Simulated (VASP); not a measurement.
# GaP (R3m) in VASP: notebook

GaP is run at these levels: r2SCAN; tasks: single point.

Everything below comes from runs of VASP 6.6.1. Logs are shortened: lines on timing, memory, paths and dates and some standing lists are left out, and cuts for length are marked.

## Step 1: The cell of the first run

The structure is trigonal, space group R3m (No. 160). The conventional cell has a = 3.777 Å, b = 3.777 Å, c = 9.526 Å, α = 90.00°, β = 90.00°, γ = 120.00°. Within 3.1 Å of Ga (site symmetry 3m) lie 4 P at 2.33 to 2.36 Å. Within 3.1 Å of P (site symmetry 3m) lie 4 Ga at 2.33 to 2.36 Å.

## Step 2: Single point, r2SCAN, non-collinear spin, zero start, spin-orbit coupling (epitaxial 111 strain -2.0%)

File POSCAR:

```
GaP
1.0
    0.0526952480      2.7235865497      2.7235865497
    2.7235865497      0.0526952480      2.7235865497
    2.7235865497      2.7235865497      0.0526952480
Ga P
1 1
Direct
    0.0013733777      0.0013733777      0.0013733777
    0.2486266223      0.2486266223      0.2486266223
```

File INCAR.step1:

```
PREC = Accurate ; ENCUT = 520
ISMEAR = 0 ; SIGMA = 0.01
LREAL = False ; LASPH = True
NELM = 150 ; MAGMOM = 0 0 0 0 0 0
LSORBIT = True ; GGA_COMPAT = False
NBANDS = 30 ; GGA = PE
ALGO = Normal ; EDIFF = 1E-4
LWAVE = True ; LCHARG = False
```

File INCAR.step2:

```
PREC = Accurate ; ENCUT = 520
EDIFF = 1E-7 ; ISMEAR = 0
SIGMA = 0.01 ; LREAL = False
LASPH = True ; NELM = 150
ALGO = Normal ; ISIF = 2
LWAVE = False ; LCHARG = False
MAGMOM = 0 0 0 0 0 0 ; LORBIT = 11
LSORBIT = True ; GGA_COMPAT = False
LORBMOM = True ; METAGGA = R2SCAN
LMIXTAU = True ; NBANDS = 30
ISTART = 1
```

File KPOINTS:

```
regular mesh
0
Gamma
  8 8 8
```

Potentials or basis: VASP PAW PBE potentials, release 64 (Ga_d, P).

Command:

```console
> cat potpaw_PBE.64/Ga_d/POTCAR potpaw_PBE.64/P/POTCAR > POTCAR
> cp INCAR.step1 INCAR
> mpirun -np 1 vasp_ncl > vasp.out
> cp INCAR.step2 INCAR
> mpirun -np 1 vasp_ncl > vasp.out
```

OUTCAR:

```text
PREC = Accurate
   ENCUT = 520
   EDIFF = 1E-7
   ISMEAR = 0
   LREAL = False
   LASPH = True
   NELM = 150
   ISIF = 2
   LORBIT = 11
   LSORBIT = True
   METAGGA = R2SCAN
   ISTART = 1

 ion  position               nearest neighbor table
   1  0.001  0.001  0.001-   2 2.33   2 2.33   2 2.33   2 2.36
   2  0.249  0.249  0.249-   1 2.33   1 2.33   1 2.33   1 2.36

  LATTYP: Found a trigonal (rhomboedric) cell.
 ALAT       =     3.8520934797
 COS(alpha) =     0.5192505545

  Lattice vectors:

 A1 = (   0.0526952480,   2.7235865497,   2.7235865497)
 A2 = (   2.7235865497,   0.0526952480,   2.7235865497)
 A3 = (   2.7235865497,   2.7235865497,   0.0526952480)

Analysis of symmetry for initial positions (statically):
=====================================================================
 Subroutine PRICEL returns:
 Original cell was already a primitive cell.

 Routine SETGRP: Setting up the symmetry group for a
 trigonal (rhombohedral) supercell.

 Subroutine GETGRP returns: Found  6 space group operations
 (whereof  6 operations were pure point group operations)
 out of a pool of 12 trial point group operations.

The static configuration has the point symmetry C_3v.

Analysis of symmetry for dynamics (positions and initial velocities):
=====================================================================
 Subroutine PRICEL returns:
 Original cell was already a primitive cell.

 Routine SETGRP: Setting up the symmetry group for a
 trigonal (rhombohedral) supercell.

 Subroutine GETGRP returns: Found  6 space group operations
 (whereof  6 operations were pure point group operations)
 out of a pool of 12 trial point group operations.

The dynamic configuration has the point symmetry C_3v.

Analysis of structural, dynamic, and magnetic symmetry:
=====================================================================
 Subroutine PRICEL returns:
 Original cell was already a primitive cell.

 Routine SETGRP: Setting up the symmetry group for a
 trigonal (rhombohedral) supercell.

 Subroutine GETGRP returns: Found  6 space group operations
 (whereof  6 operations were pure point group operations)
 out of a pool of 12 trial point group operations.

The overall configuration has the point symmetry C_3v.

 Subroutine INISYM returns: Found  6 space group operations
 (whereof  6 operations are pure point group operations),
 and found     1 'primitive' translations

----------------------------------------------------------------------------------------

                                     Primitive cell

  volume of cell :      39.2342

  direct lattice vectors                    reciprocal lattice vectors
     0.052695248  2.723586550  2.723586550    -0.188997056  0.185409795  0.185409795
     2.723586550  0.052695248  2.723586550     0.185409795 -0.188997056  0.185409795
     2.723586550  2.723586550  0.052695248     0.185409795  0.185409795 -0.188997056

  length of vectors
     3.852093480  3.852093480  3.852093480     0.323223562  0.323223562  0.323223562

  position of ions in fractional coordinates (direct lattice)
     0.001373378  0.001373378  0.001373378
     0.248626622  0.248626622  0.248626622

  ion indices of the primitive-cell ions
   primitive index   ion index
                 1           1
                 2           2

----------------------------------------------------------------------------------------

 KPOINTS: regular mesh

Automatic generation of k-mesh.
 Grid dimensions read from file:
 generate k-points for:    8    8    8

 Generating k-lattice:

  Cartesian coordinates                     Fractional coordinates (reciprocal lattice)
[... 98 lines left out ...]
 number of electron      18.0000000 magnetization      -0.0000000     -0.0000000     -0.0000000

 number of electron      18.0000000 magnetization       0.0000000      0.0000000      0.0000000

 number of electron      18.0000000 magnetization       0.0000000     -0.0000000      0.0000000

 number of electron      18.0000000 magnetization      -0.0000000      0.0000000     -0.0000000

 Free energy of the ion-electron system (eV)
  ---------------------------------------------------
  ext. energy  EPLUGINS =         0.00000000
  ---------------------------------------------------
  free energy    TOTEN  =       -21.44705659 eV

  energy without entropy =      -21.44705659  energy(sigma->0) =      -21.44705659

 E-fermi :   4.9802     XC(G=0): -10.7033

 val. band max:        4.9072621993   @ k =   0.0000   0.0000   0.0000
 cond. band min:       6.5430972945   @ k =   0.5000   0.5000  -0.0000
 fundamental gap:      1.6358350953
 Fermi energy:         4.9802496090

 k-point     1 :       0.0000    0.0000    0.0000
  band No.  band energies     occupation
      1     -10.4884      1.00000
      2     -10.4884      1.00000
      3     -10.4871      1.00000
      4     -10.4871      1.00000
      5     -10.0744      1.00000
      6     -10.0744      1.00000
[... 781 lines left out ...]
     29      16.9226      0.00000
     30      16.9298      0.00000

 [... further k-points ...]

------------------------ aborting loop because EDIFF is reached ----------------------------------------

  FORCE on cell =-STRESS in cart. coord.  units (eV):
  Direction    XX          YY          ZZ          XY          YZ          ZX
  --------------------------------------------------------------------------------------
  -------------------------------------------------------------------------------------
  Total        0.7237054      0.7237054      0.7237054     -0.3683611     -0.3683611     -0.3683611
  in kB       29.5534160     29.5534160     29.5534160    -15.0424875    -15.0424875    -15.0424875
  external PRESSURE =      29.5534160 kB  Pullay stress =       0.0000000 kB

 VOLUME and BASIS-vectors are now :
 -----------------------------------------------------------------------------
  energy-cutoff  :      520.00
  volume of cell :       39.23
      direct lattice vectors                 reciprocal lattice vectors
     0.052695248  2.723586550  2.723586550    -0.188997056  0.185409795  0.185409795
     2.723586550  0.052695248  2.723586550     0.185409795 -0.188997056  0.185409795
     2.723586550  2.723586550  0.052695248     0.185409795  0.185409795 -0.188997056

 POSITION                                       TOTAL-FORCE (eV/Angst)
 -----------------------------------------------------------------------------------
      0.00755      0.00755      0.00755        -0.001404     -0.001404     -0.001404
      1.36741      1.36741      1.36741         0.001404      0.001404      0.001404
 -----------------------------------------------------------------------------------
    total drift:                                0.002811      0.002811      0.002811

  FREE ENERGIE OF THE ION-ELECTRON SYSTEM (eV)
  ---------------------------------------------------
  free  energy   TOTEN  =       -21.4470565937 eV

  energy  without entropy=      -21.4470565937  energy(sigma->0) =      -21.44705659

 orbital moment (x)

 # of ion     p       d       tot
 ----------------------------------------
  1        -0.000   0.000   0.000
  2         0.000   0.000   0.000
 ----------------------------------------
            0.000   0.000   0.000

 orbital moment (y)

 # of ion     p       d       tot
 ----------------------------------------
  1        -0.000  -0.000  -0.000
  2         0.000   0.000   0.000
 ----------------------------------------
            0.000  -0.000   0.000

 orbital moment (z)

 # of ion     p       d       tot
 ----------------------------------------
  1         0.000   0.000   0.000
  2         0.000   0.000   0.000
 ----------------------------------------
            0.000   0.000   0.000

 Spin-Orbit-Coupling matrix elements

 Ion:    1  E_soc:     -0.0114386
 l=   1
     0.0000000    -0.0010758    -0.0010758
    -0.0010758     0.0000000    -0.0010758
    -0.0010758    -0.0010758     0.0000000
 l=   2
     0.0000000    -0.0001696     0.0000000    -0.0001696    -0.0006611
    -0.0001696     0.0000000    -0.0004958    -0.0001696    -0.0001653
     0.0000000    -0.0004958     0.0000000    -0.0004958     0.0000000
    -0.0001696    -0.0001696    -0.0004958     0.0000000    -0.0001653
    -0.0006611    -0.0001653     0.0000000    -0.0001653     0.0000000
 l=   3
     0.0000000     0.0000000     0.0000000     0.0000000     0.0000000     0.0000000     0.0000000
     0.0000000     0.0000000     0.0000000     0.0000000     0.0000000     0.0000000     0.0000000
     0.0000000     0.0000000     0.0000000     0.0000000     0.0000000     0.0000000     0.0000000
     0.0000000     0.0000000     0.0000000     0.0000000     0.0000000     0.0000000     0.0000000
     0.0000000     0.0000000     0.0000000     0.0000000     0.0000000     0.0000000     0.0000000
     0.0000000     0.0000000     0.0000000     0.0000000     0.0000000     0.0000000     0.0000000
     0.0000000     0.0000000     0.0000000     0.0000000     0.0000000     0.0000000     0.0000000

 Ion:    2  E_soc:     -0.0008310
 l=   1
     0.0000000    -0.0001385    -0.0001385
    -0.0001385     0.0000000    -0.0001385
    -0.0001385    -0.0001385     0.0000000
 l=   2
     0.0000000     0.0000000     0.0000000     0.0000000     0.0000000
     0.0000000     0.0000000     0.0000000     0.0000000     0.0000000
     0.0000000     0.0000000     0.0000000     0.0000000     0.0000000
     0.0000000     0.0000000     0.0000000     0.0000000     0.0000000
     0.0000000     0.0000000     0.0000000     0.0000000     0.0000000
 l=   3
     0.0000000     0.0000000     0.0000000     0.0000000     0.0000000     0.0000000     0.0000000
     0.0000000     0.0000000     0.0000000     0.0000000     0.0000000     0.0000000     0.0000000
     0.0000000     0.0000000     0.0000000     0.0000000     0.0000000     0.0000000     0.0000000
     0.0000000     0.0000000     0.0000000     0.0000000     0.0000000     0.0000000     0.0000000
     0.0000000     0.0000000     0.0000000     0.0000000     0.0000000     0.0000000     0.0000000
     0.0000000     0.0000000     0.0000000     0.0000000     0.0000000     0.0000000     0.0000000
     0.0000000     0.0000000     0.0000000     0.0000000     0.0000000     0.0000000     0.0000000

 total charge

# of ion       s       p       d       tot
------------------------------------------
    1        0.835   0.882  10.025  11.741
    2        1.008   1.561   0.000   2.569
--------------------------------------------------
tot          1.842   2.443  10.025  14.310

 magnetization (x)

# of ion       s       p       d       tot
------------------------------------------
    1        0.000   0.000  -0.000   0.000
    2        0.000   0.000   0.000   0.000
--------------------------------------------------
tot          0.000   0.000  -0.000   0.000

 magnetization (y)

# of ion       s       p       d       tot
------------------------------------------
    1        0.000  -0.000  -0.000  -0.000
    2        0.000   0.000   0.000   0.000
--------------------------------------------------
tot          0.000  -0.000  -0.000  -0.000

 magnetization (z)

# of ion       s       p       d       tot
------------------------------------------
    1        0.000   0.000  -0.000   0.000
    2        0.000  -0.000   0.000  -0.000
--------------------------------------------------
tot          0.000  -0.000  -0.000  -0.000
```

Run time: 40 min. Hardware: 1 thread of AMD EPYC 7R43 (Zen 3), shared host; peak memory 0.43 GiB.

What came out:

| Item | Value |
| --- | --- |
| Free energy | -21.4471 eV |
| Pressure | 3.0 GPa |
| Net moment | 0.00 μB per cell |
| Valence electrons inside the program's atomic spheres | Ga 11.74; P 2.57 |

Forces in eV/Å, atoms in the order of the input:
```
Ga  -0.001 -0.001 -0.001
P    0.001  0.001  0.001
```

Stress tensor (GPa, compression positive):
```
 2.96 -1.50 -1.50
-1.50  2.96 -1.50
-1.50 -1.50  2.96
```

Moments on the atoms (μB; x, y, z):
```
Ga  0.00 0.00 0.00
P   0.00 0.00 0.00
```

Caveat: the cell differs from its parent crystal (epitaxial 111 strain -2.0%); the PAW data sets were made with another functional, which shifts forces and pressure a little.

## Step 3: Single point, r2SCAN, non-collinear spin, zero start, spin-orbit coupling (epitaxial 111 strain -1.0%)

File POSCAR:

```
GaP
1.0
    0.0262915783      2.7244368729      2.7244368729
    2.7244368729      0.0262915783      2.7244368729
    2.7244368729      2.7244368729      0.0262915783
Ga P
1 1
Direct
    0.0006548888      0.0006548888      0.0006548888
    0.2493451112      0.2493451112      0.2493451112
```

File INCAR.step1:

```
SYSTEM = GaP
  ALGO = Normal
  EDIFF = 1E-4
  ENCUT = 520
  GGA = PE
  GGA_COMPAT = .FALSE.
  ISMEAR = 0
  LASPH = .TRUE.
  LCHARG = .FALSE.
  LREAL = .FALSE.
  LSORBIT = .TRUE.
  LWAVE = .TRUE.
  MAGMOM = 0 0 0 0 0 0
  NBANDS = 30
  NELM = 150
  PREC = Accurate
  SIGMA = 0.01
```

File INCAR.step2:

```
SYSTEM = GaP
  ALGO = Normal
  EDIFF = 1E-7
  ENCUT = 520
  GGA_COMPAT = .FALSE.
  ISIF = 2
  ISMEAR = 0
  ISTART = 1
  LASPH = .TRUE.
  LCHARG = .FALSE.
  LMIXTAU = .TRUE.
  LORBIT = 11
  LORBMOM = .TRUE.
  LREAL = .FALSE.
  LSORBIT = .TRUE.
  LWAVE = .FALSE.
  MAGMOM = 0 0 0 0 0 0
  METAGGA = R2SCAN
  NBANDS = 30
  NELM = 150
  PREC = Accurate
  SIGMA = 0.01
```

File KPOINTS:

```
k-points
0
G
  8 8 8
  0 0 0
```

Potentials or basis: VASP PAW PBE potentials, release 64 (Ga_d, P).

Command:

```console
> cat potpaw_PBE.64/Ga_d/POTCAR potpaw_PBE.64/P/POTCAR > POTCAR
> cp INCAR.step1 INCAR
> mpirun -np 1 vasp_ncl > vasp.out
> cp INCAR.step2 INCAR
> mpirun -np 1 vasp_ncl > vasp.out
```

Run time: 39 min. Hardware: 1 thread of AMD EPYC 7R43 (Zen 3), shared host; peak memory 0.44 GiB.

The run converged. Its results:

```
Free energy                                           : -21.4636 eV
Pressure                                              : 1.4 GPa
Net moment                                            : 0.00 μB per cell
Valence electrons inside the program's atomic spheres : Ga 11.72; P 2.56
```

Stress tensor (GPa, compression positive):
```
 1.39 -0.74 -0.74
-0.74  1.39 -0.74
-0.74 -0.74  1.39
```

Moments on the atoms (μB; x, y, z):
```
Ga  0.00 0.00 0.00
P   0.00 0.00 0.00
```

Caveat: the cell differs from its parent crystal (epitaxial 111 strain -1.0%); the PAW data sets were made with another functional, which shifts forces and pressure a little.
